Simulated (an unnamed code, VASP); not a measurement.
## Fe2I in VASP and in the unnamed code

```xyz
3
Lattice="4.0973 0.0000 0.0000 -2.0487 3.5484 0.0000 0.0000 0.0000 3.8011" Properties=species:S:1:pos:R:3 pbc="T T T"
Fe    0.0000    2.3656    1.9005
Fe    2.0487    1.1828    1.9005
I     0.0000    0.0000    0.0000
```

Alike in both runs: functional PBE; k mesh 12 × 12 × 12; occupations gaussian, width 0.1 eV; collinear spin.

The unnamed code relaxed the structure, and its values are those at the end. VASP's run is a single point on that final structure, the one shown.

```csv
,VASP,unnamed code
version,VASP 6.6.1,unnamed code
potentials or method,"VASP PAW PBE potentials, release 64 (Fe, I)","scalar-relativistic, plane waves, PAW"
plane-wave cutoff (eV),520,420
valence electrons in the cell,23,49
```

The unnamed code gave:

```
gap on the k mesh at the Fermi level (eV)                     : none
pressure (GPa)                                                : 0.0
net moment per atom (μB)                                      : 1.76
size of the moment on the site where the two differ most (μB) : 2.51
```

Task: Estimate VASP's values.

Result: gap on the k mesh at the Fermi level (eV): none; pressure (GPa): -0.1; net moment per atom (μB): 1.76; size of the moment on the site where the two differ most (μB): 2.54.

Site moments also hang on the region over which each program counts them. A gap of «none» marks a metal or a gap that the smearing closes. The functional is the same, so the differences come from potentials, cutoffs and numerics. VASP's potentials hold 23 valence electrons a cell and the unnamed code's 49, so a difference there can come from the potentials and not from the codes.

Neither program's run includes spin-orbit coupling.

Time and hardware:

|  | VASP | unnamed code |
| --- | --- | --- |
| wall time | not given | 52 s |
| run on | 1 core | 1 thread |
| processor | Intel Xeon 6975P-C (Granite Rapids) | Intel Xeon Platinum 8488C (Sapphire Rapids) |
| launch command | `mpirun -np 1 vasp_std > vasp.out` | `dft run input.yaml --threads 1 --pin off --max-ram 2560MiB --backend cpu --events-out ev --progress --plain --runs-dir out` |

Each run was timed once on a shared host, so it is rough. The unnamed code's time covers its whole relaxation, of 2 steps. The unnamed code was a development build. These times show the scale of the cost.
